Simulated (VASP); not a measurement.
The system is KZnF3.

```
K Zn F
1.0
     4.04617    0.00000    0.00000
     0.00000    4.04617    0.00000
     0.00000    0.00000    4.04617
K Zn F
1 1 3
Direct
  0.00000 0.00000 0.00000
  0.50000 0.50000 0.50000
  0.50000 0.50000 0.00000
  0.00000 0.50000 0.50000
  0.50000 0.00000 0.50000
```

Base run:

| Quantity | Value |
| --- | --- |
| Program | VASP 6.6.1 |
| Functional | PBE |
| Potentials or basis | VASP PAW PBE potentials, release 64 (K_sv, Zn, F) |
| Cutoff | 600 eV |
| k mesh | 4 × 4 × 4 |
| Occupations | gaussian, width 0.01 eV |
| Spin | no spin polarisation |

Its results: band gap on the k mesh 3.80 eV (least direct gap 5.67 eV); pressure 5.1 GPa.

The run is repeated on the same cell with these changes: functional from PBE to PBEsol. What comes out?

Band gap on the k mesh 3.65 eV (least direct gap 5.52 eV); pressure 0.8 GPa.

PBEsol binds more tightly than PBE, so the same cell stands under less pressure.

Caveats: the cell stands under pressure (at least some runs); the PAW data sets were made with another functional, which shifts forces and pressure a little (at least some runs).

A k mesh can miss the band edges.

Wall time of the runs with 5 atoms in the input: PBEsol single point, 21 s; PBE single point, 21 s. They ran on one MPI rank of AMD EPYC 7R43 (Zen 3). Launch command: `mpirun -np 1 vasp_std > vasp.out`. The times give a sense of scale, and aren't a controlled comparison. The hosts were shared with other jobs, which can slow a run.
